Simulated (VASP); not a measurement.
# Be (P4_2/mnm) in VASP: single point with PBEsol

Aim: the single point of Be with PBEsol.

Program: VASP 6.6.1. These are calculated values, not measurements. Logs are shortened: lines on timing, memory, paths and dates and some standing lists are left out, and cuts for length are marked.

**1. The cell of the first run**

The structure is tetragonal, space group P4_2/mnm (No. 136). The conventional cell has a = 3.784 Å, b = 3.784 Å, c = 2.281 Å, α = 90.00°, β = 90.00°, γ = 90.00°. Within 2.9 Å of Be (site symmetry m2m) lie 13 Be at 2.17 to 2.72 Å.

**2. Single point, PBEsol (equal xx and yy strain of +1 %)**

Input file INCAR:

```
SYSTEM = Be
  PREC = Accurate
  ENCUT = 600
  EDIFF = 1E-6
  ISMEAR = -1
  SIGMA = 0.05
  LREAL = .False.
  LASPH = .True.
  NELM = 120
  ALGO = Normal
  ISIF = 2
  LWAVE = .False.
  LCHARG = .False.
  GGA = PS
  NBANDS = 12
  GGA_COMPAT = .False.
```

Input file KPOINTS:

```
regular mesh
0
Gamma
  9 9 14
  0 0 0
```

Input file POSCAR:

```
Be
1.0
    3.7842821400      0.0000000000      0.0000000000
    0.0000000000      3.7842821400      0.0000000000
    0.0000000000      0.0000000000      2.2812800000
Be
4
Direct
    0.2974080000      0.2974080000      0.0000000000
    0.7025920000      0.7025920000      0.0000000000
    0.2025920000      0.7974080000      0.5000000000
    0.7974080000      0.2025920000      0.5000000000
```

Potentials or basis: VASP PAW PBE potentials, release 64 (Be).

The run is started by

```console
$ cat potpaw_PBE.64/Be/POTCAR > POTCAR
$ mpirun -np 1 vasp_std > vasp.out
```

OUTCAR:

```text
SYSTEM = Be
   PREC = Accurate
   ENCUT = 600
   EDIFF = 1E-6
   ISMEAR = -1
   LREAL = .False.
   LASPH = .True.
   NELM = 120
   ISIF = 2
   GGA = PS

 ion  position               nearest neighbor table
   1  0.297  0.297  0.000-   2 2.17   3 2.24   4 2.24   3 2.24   4 2.24   3 2.24   3 2.24   4 2.24
                             4 2.24
   2  0.703  0.703  0.000-   1 2.17   3 2.24   4 2.24   3 2.24   4 2.24   4 2.24   4 2.24   3 2.24
                             3 2.24
   3  0.203  0.797  0.500-   4 2.17   2 2.24   1 2.24   1 2.24   2 2.24   1 2.24   1 2.24   2 2.24
                             2 2.24
   4  0.797  0.203  0.500-   3 2.17   2 2.24   1 2.24   1 2.24   2 2.24   2 2.24   2 2.24   1 2.24
                             1 2.24

  LATTYP: Found a simple tetragonal cell.
 ALAT       =     3.7842821400
 C/A-ratio  =     0.6028303165

  Lattice vectors:

 A1 = (   3.7842821400,   0.0000000000,   0.0000000000)
 A2 = (   0.0000000000,   3.7842821400,   0.0000000000)
 A3 = (   0.0000000000,   0.0000000000,   2.2812800000)

Analysis of symmetry for initial positions (statically):
=====================================================================
 Subroutine PRICEL returns:
 Original cell was already a primitive cell.

 Routine SETGRP: Setting up the symmetry group for a
 simple tetragonal supercell.

 Subroutine GETGRP returns: Found 16 space group operations
 (whereof  8 operations were pure point group operations)
 out of a pool of 16 trial point group operations.

The static configuration has the point symmetry D_2h.
 The point group associated with its full space group is D_4h.

Analysis of symmetry for dynamics (positions and initial velocities):
=====================================================================
 Subroutine PRICEL returns:
 Original cell was already a primitive cell.

 Routine SETGRP: Setting up the symmetry group for a
 simple tetragonal supercell.

 Subroutine GETGRP returns: Found 16 space group operations
 (whereof  8 operations were pure point group operations)
 out of a pool of 16 trial point group operations.

The dynamic configuration has the point symmetry D_2h.
 The point group associated with its full space group is D_4h.

 Subroutine INISYM returns: Found 16 space group operations
 (whereof  8 operations are pure point group operations),
 and found     1 'primitive' translations

----------------------------------------------------------------------------------------

                                     Primitive cell

  volume of cell :      32.6697

  direct lattice vectors                    reciprocal lattice vectors
     3.784282140  0.000000000  0.000000000     0.264250910  0.000000000  0.000000000
     0.000000000  3.784282140  0.000000000     0.000000000  0.264250910  0.000000000
     0.000000000  0.000000000  2.281280000     0.000000000  0.000000000  0.438350400

  length of vectors
     3.784282140  3.784282140  2.281280000     0.264250910  0.264250910  0.438350400

  position of ions in fractional coordinates (direct lattice)
     0.297408000  0.297408000  0.000000000
     0.702592000  0.702592000  0.000000000
     0.202592000  0.797408000  0.500000000
     0.797408000  0.202592000  0.500000000

  ion indices of the primitive-cell ions
   primitive index   ion index
                 1           1
                 2           2
                 3           3
                 4           4

----------------------------------------------------------------------------------------

 KPOINTS: regular mesh

Automatic generation of k-mesh.
 Grid dimensions read from file:
 generate k-points for:    9    9   14

 Generating k-lattice:

  Cartesian coordinates                     Fractional coordinates (reciprocal lattice)
     0.029361212  0.000000000  0.000000000     0.111111111  0.000000000  0.000000000
     0.000000000  0.029361212  0.000000000     0.000000000  0.111111111  0.000000000
     0.000000000  0.000000000  0.031310743     0.000000000  0.000000000  0.071428571

  Length of vectors
     0.029361212  0.029361212  0.031310743

  Shift w.r.t. Gamma in fractional coordinates (k-lattice)
     0.000000000  0.000000000  0.000000000

 Subroutine IBZKPT returns following result:
 ===========================================

 Found    120 irreducible k-points:

 Following reciprocal coordinates:
            Coordinates               Weight
  0.000000  0.000000  0.000000      1.000000
  0.111111  0.000000  0.000000      4.000000
  0.222222  0.000000  0.000000      4.000000
  0.333333  0.000000  0.000000      4.000000
  0.444444  0.000000  0.000000      4.000000
  0.111111  0.111111  0.000000      4.000000
[... 16 lines left out ...]
  0.333333  0.111111  0.071429     16.000000
  0.444444  0.111111  0.071429     16.000000
 [... further k-points ...]
   k-points           NKPTS =    120   k-points in BZ     NKDIM =    120   number of bands    NBANDS=     12
   number of dos      NEDOS =    301   number of ions     NIONS =      4
   total plane-waves  NPLWV =  16200
   dimension x,y,z NGX =    30 NGY =   30 NGZ =   18
   dimension x,y,z NGXF=    60 NGYF=   60 NGZF=   36
   ions per type =               4
   NGX,Y,Z   is equivalent  to a cutoff of  13.18, 13.18, 13.12 a.u.
   NGXF,Y,Z  is equivalent  to a cutoff of  26.36, 26.36, 26.23 a.u.
 SYSTEM =  Be
   PREC   = accura    normal or accurate (medium, high low for compatibility)
   ISTART =      0    job   : 0-new  1-cont  2-samecut
   ICHARG =      2    charge: 1-file 2-atom 10-const
   ISPIN  =      1    spin polarized calculation?
   LNONCOLLINEAR =      F non collinear calculations
   LSORBIT =      F    spin-orbit coupling
   LASPH  =      T    aspherical Exc in radial PAW
   ENCUT  =  600.0 eV  44.10 Ry    6.64 a.u.   7.56  7.56  4.56*2*pi/ulx,y,z
   NELM   =    120;   NELMIN=  2; NELMDL= -5     # of ELM steps
   EDIFF  = 0.1E-05   stopping-criterion for ELM
   LREAL  =      F    real-space projection
   EDIFFG = 0.1E-04   stopping-criterion for IOM
   NSW    =      0    number of steps for IOM
   IBRION =     -1    ionic relax: 0-MD 1-quasi-New 2-CG
   NFREE  =      0    steps in history (QN), initial steepest desc. (CG)
   ISIF   =      2    stress and relaxation
   ISYM   =      2    0-nonsym 1-usesym 2-fastsym
   POTIM  = 0.5000    time-step for ionic-motion
   TEBEG  =    0.0;   TEEND  =   0.0 temperature during run
   PSTRESS=    0.0 pullay stress
   NELECT =       8.0000    total number of electrons
   NUPDOWN=      -1.0000    fix difference up-down
   EMIN   =  10.00;   EMAX   =-10.00  energy-range for DOS
   EFERMI =   0.00;   METHOD = LEGACY
   ISMEAR =    -1;   SIGMA  =   0.05  broadening in eV -4-tet -1-fermi 0-gaus
   EFERMI_NEDOS =   21; number of points for ismear=-14 and -15
   IALGO  =     38    algorithm
   IMIX   =      4    mixing-type and parameters
     AMIX     =   0.40;   BMIX     =  1.00
     AMIX_MAG =   1.60;   BMIX_MAG =  1.00
  volume/ion in A,a.u.               =       8.17        55.12
  Fermi-wavevector in a.u.,A,eV,Ry     =   1.024211  1.935479 14.272635  1.049009
  Thomas-Fermi vector in A             =   2.157986
   LORBIT       =      0    0 simple, 1 ext, 2 COOP (PROOUT), +10 PAW based schemes
   GGA     = PS    functional components
   LHFCALC =     F    Hartree Fock is set to
   AEXX    =    0.0000 exact exchange contribution
   IVDW    =     0    specifies the selected vdW correction
   LEPSILON=     F    determine dielectric tensor
   LRPA    =     F    only Hartree local field effects (RPA)
 non-spin polarized calculation
  energy-cutoff  :      600.00
  volume of cell :       32.67
 maximum number of plane-waves:      1113
   NGX = 15   NGY = 15   NGZ =  9

 number of electron       8.0000000 magnetization

 Free energy of the ion-electron system (eV)
  ---------------------------------------------------
  ext. energy  EPLUGINS =         0.00000000
  ---------------------------------------------------
  free energy    TOTEN  =       -15.76887661 eV

  energy without entropy =      -15.76409698  energy(sigma->0) =      -15.76648680

 E-fermi :   6.6114     XC(G=0): -10.5001

 val. band max:        6.5634601054   @ k =   0.2222   0.0000   0.2857
 cond. band min:       6.6267938109   @ k =   0.1111   0.0000   0.5000
 fundamental gap:      0.0633337055
 Fermi energy:         6.6113866845

 k-point     1 :       0.0000    0.0000    0.0000
  band No.  band energies     occupation
      1      -4.4129      2.00000
      2       1.6811      2.00000
      3       2.2514      2.00000
      4       5.5258      2.00000
      5       5.5258      2.00000
      6      11.2578      0.00000
      7      11.2578      0.00000
      8      13.8456      0.00000
      9      16.0140      0.00000
     10      16.9325      0.00000
     11      22.6821      0.00000
     12      22.6821      0.00000

 k-point     2 :       0.1111    0.0000    0.0000
  band No.  band energies     occupation
      1      -4.3171      2.00000
      2       1.2695      2.00000
      3       2.1326      2.00000
      4       5.4982      2.00000
      5       6.2499      1.99855
      6      10.3507      0.00000
      7      11.1423      0.00000
      8      15.0054      0.00000
      9      16.1300      0.00000
     10      17.4089      0.00000
     11      22.2063      0.00000
     12      22.7794      0.00000
[... 301 lines left out ...]
 k-point    23 :       0.3333    0.1111    0.0714
  band No.  band energies     occupation
      1      -3.3446      2.00000
      2      -0.7865      2.00000
      3       2.3808      2.00000
      4       4.7768      2.00000
      5       8.2501      0.00000
      6       9.4588      0.00000
      7      12.2830      0.00000
      8      15.9005      0.00000
      9      18.2331      0.00000
     10      19.0597      0.00000
     11      20.3420      0.00000
     12      21.8830      0.00000

 k-point    24 :       0.4444    0.1111    0.0714
  band No.  band energies     occupation
      1      -2.6740      2.00000
      2      -1.8170      2.00000
      3       3.0649      2.00000
      4       3.8920      2.00000
      5       8.6150      0.00000
      6       9.0638      0.00000
      7      14.2660      0.00000
      8      16.6157      0.00000
      9      16.9697      0.00000
     10      17.9577      0.00000
     11      21.2248      0.00000
     12      22.4611      0.00000

 [... further k-points ...]

------------------------ aborting loop because EDIFF is reached ----------------------------------------

  FORCE on cell =-STRESS in cart. coord.  units (eV):
  Direction    XX          YY          ZZ          XY          YZ          ZX
  --------------------------------------------------------------------------------------
  -------------------------------------------------------------------------------------
  Total       -0.5519161     -0.5519161     -0.6777190      0.0000000      0.0000000      0.0000000
  in kB      -27.0668708    -27.0668708    -33.2364510      0.0000000      0.0000000      0.0000000
  external PRESSURE =     -29.1233975 kB  Pullay stress =       0.0000000 kB

 VOLUME and BASIS-vectors are now :
 -----------------------------------------------------------------------------
  energy-cutoff  :      600.00
  volume of cell :       32.67
      direct lattice vectors                 reciprocal lattice vectors
     3.784282140  0.000000000  0.000000000     0.264250910  0.000000000  0.000000000
     0.000000000  3.784282140  0.000000000     0.000000000  0.264250910  0.000000000
     0.000000000  0.000000000  2.281280000     0.000000000  0.000000000  0.438350400

 POSITION                                       TOTAL-FORCE (eV/Angst)
 -----------------------------------------------------------------------------------
      1.12548      1.12548      0.00000         0.035819      0.035819      0.000000
      2.65881      2.65881      0.00000        -0.035819     -0.035819     -0.000000
      0.76667      3.01762      1.14064        -0.035819      0.035819     -0.000000
      3.01762      0.76667      1.14064         0.035819     -0.035819     -0.000000
 -----------------------------------------------------------------------------------
    total drift:                                0.000000      0.000000     -0.000000

  FREE ENERGIE OF THE ION-ELECTRON SYSTEM (eV)
  ---------------------------------------------------
  free  energy   TOTEN  =       -15.7688766128 eV

  energy  without entropy=      -15.7640969825  energy(sigma->0) =      -15.76648680
```

Run time: 27 s. Hardware: 1 thread of Intel Xeon 8481C, shared host; peak memory 0.17 GiB.

Results:

```
Free energy            : -15.7689 eV
Pressure               : -2.9 GPa
Largest force          : 0.051 eV/Å
Band gap on the k mesh : zero (bands 4 and 5 overlap by 2.07 eV)
```

Forces on the atoms (eV/Å):
```
Be   0.036  0.036  0.000
Be  -0.036 -0.036  0.000
Be  -0.036  0.036  0.000
Be   0.036 -0.036  0.000
```

Caveat: the cell differs from its parent crystal (equal xx and yy strain of +1 %); the PAW data sets were made with another functional, which shifts forces and pressure a little.

The gap in the log of VASP goes by the Fermi energy; the results here count the filled bands.